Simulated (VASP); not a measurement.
**NbW: density of states with LDA**

The system is NbW.

```
Nb W
1.0
     0.00000    2.67934    2.67934
     2.67934    0.00000    2.67934
     2.67934    2.67934    0.00000
Nb W
1 1
Cartesian
  0.0000 0.0000 0.0000
  2.6793 2.6793 2.6793
```

* Program: VASP 6.6.1
* Task: density of states
* Functional: LDA
* Potentials or basis: VASP PAW LDA potentials, release 64 (Nb_sv, W_sv)
* Cutoff: 400 eV
* k mesh: 5 × 5 × 5
* Occupations: fermi-dirac, width 0.05 eV
* Spin: no spin polarisation
* Dipole correction: no
* k mesh for the DOS: 8 × 8 × 8
* Occupations for the DOS: tetrahedron
* Further INCAR settings: ALGO = Normal; EDIFF = 1e-06

```json
{
 "Valence electrons inside the program's atomic spheres": "Nb 10.80; W 12.12"
}
```

Levels at points of the mesh, in eV from the Fermi level:
| k point | band 12 | band 13 | band 14 | band 15 | band 16 | band 17 |
| --- | --- | --- | --- | --- | --- | --- |
| (0.00, 0.00, 0.00) | -2.99 | -2.99 | -2.99 | 5.02 | 5.02 | 5.02 |
| (0.50, 0.00, 0.00) | -0.50 | -0.18 | -0.18 | 1.08 | 1.08 | 1.83 |
| (0.50, 0.50, 0.00) | -1.72 | 0.22 | 1.40 | 1.40 | 2.38 | 2.38 |

Wall time 13 s on 1 thread of AMD EPYC 9R45 96-Core Processor (Zen 5), on a shared host, peak memory 0.11 GiB.

Caveat: the k points lie up to 0.41 Å⁻¹ apart; spin-orbit coupling is left out, which moves the levels of the heavy elements.
